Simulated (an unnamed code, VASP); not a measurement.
**SiGe3Pt in VASP and in the unnamed code**

File INCAR:

```
SYSTEM = SiGe3Pt
PREC = Accurate
ENCUT = 600
EDIFF = 1E-7
ISMEAR = 0
SIGMA = 0.2
LREAL = .False.
LASPH = .True.
NELM = 100
ALGO = Normal
ISIF = 3
LWAVE = .False.
LCHARG = .False.
GGA = PE
IBRION = 2
NSW = 36
EDIFFG = -0.08
```

KPOINTS

```
Automatic mesh
0
Gamma
  5 5 3
  0 0 0
```

The input POSCAR:

```
SiGe3Pt
1.0
    4.0000000000      0.0000000000      0.0000000000
   -2.0000000000      3.4641016200      0.0000000000
    0.0000000000      0.0000000000      7.0000000000
Si Ge Pt
1 3 1
Direct
    0.0000000000      0.0000000000      0.4550000000
    0.6666666700      0.3333333300      0.5450000000
    0.6666666700      0.3333333300      0.8800000000
    0.0000000000      0.0000000000      0.1200000000
    0.3333333300      0.6666666700      0.0000000000
```

Input for the unnamed code:

```yaml
crystal:
  lattice:
    - [4.0, 0.0, 0.0]
    - [-2.0, 3.46410162, 0.0]
    - [0.0, 0.0, 7.0]
  atoms:
    - { symbol: Si, position: [0.0, 0.0, 0.455] }
    - { symbol: Ge, position: [0.66666667, 0.33333333, 0.545] }
    - { symbol: Ge, position: [0.66666667, 0.33333333, 0.88] }
    - { symbol: Ge, position: [0.0, 0.0, 0.12] }
    - { symbol: Pt, position: [0.33333333, 0.66666667, 0.0] }
basis:
  ecutwfc: 420
kpoints:
  mp_grid: { grid: [5, 5, 3] }
hamiltonian:
  xc: pbe
scf:
  occupations: { method: gaussian, width: 0.2 }
  lower_state_search: "off"
output:
  forces: true
  stress: true
  eigenvalues: true
relax:
  adjacent_minimum: "off"
  f_tol: 0.08
  max_steps: 16
  cell: { stress_tol: 0.8 }
```

Alike in both runs: task relaxation of cell and atoms; functional PBE; k mesh 5 × 5 × 3; occupations gaussian, width 0.2 eV; no spin polarisation.

```csv
,VASP,unnamed code
version,VASP 6.6.1,unnamed code
potentials or method,"VASP PAW PBE potentials, release 64 (Si, Ge_d, Pt)","scalar-relativistic, plane waves, PAW"
plane-wave cutoff (eV),600,420
valence electrons in the cell,56,64
```

|  | VASP | unnamed code | unnamed code less VASP |
| --- | --- | --- | --- |
| gap on the k mesh at the Fermi level, each at its own relaxed structure (eV) | none | none | - |
| relaxed volume (Å³/atom) | 21.76 | 21.72 | -0.034 |
| relaxed length of the cell vector where the two differ most in proportion (Å) | 7.604 | 7.636 | +0.0321 |

A gap of «none» marks a metal or a gap that the smearing closes. VASP's potentials hold 56 valence electrons a cell and the unnamed code's 64, so a difference there can come from the potentials and not from the codes.

The k mesh is coarse, so the values compare programs but aren't converged. Neither program's run includes spin-orbit coupling.

Run times:

|  | VASP | unnamed code |
| --- | --- | --- |
| wall time | not given | 48 s |
| run on | 1 core | 1 thread |
| processor | Intel Xeon 6975P-C (Granite Rapids) | Intel Xeon at 2.5 GHz (Skylake/Cascade Lake) |
| launch command | `mpirun -np 1 vasp_std > vasp.out` | `dft run input.yaml --threads 1 --pin off --max-ram 2560MiB --backend cpu --events-out ev --progress --plain --runs-dir out` |

Each run was timed once on a shared host, so it is rough. The unnamed code's time covers its whole relaxation, of 6 steps. The unnamed code was a development build.
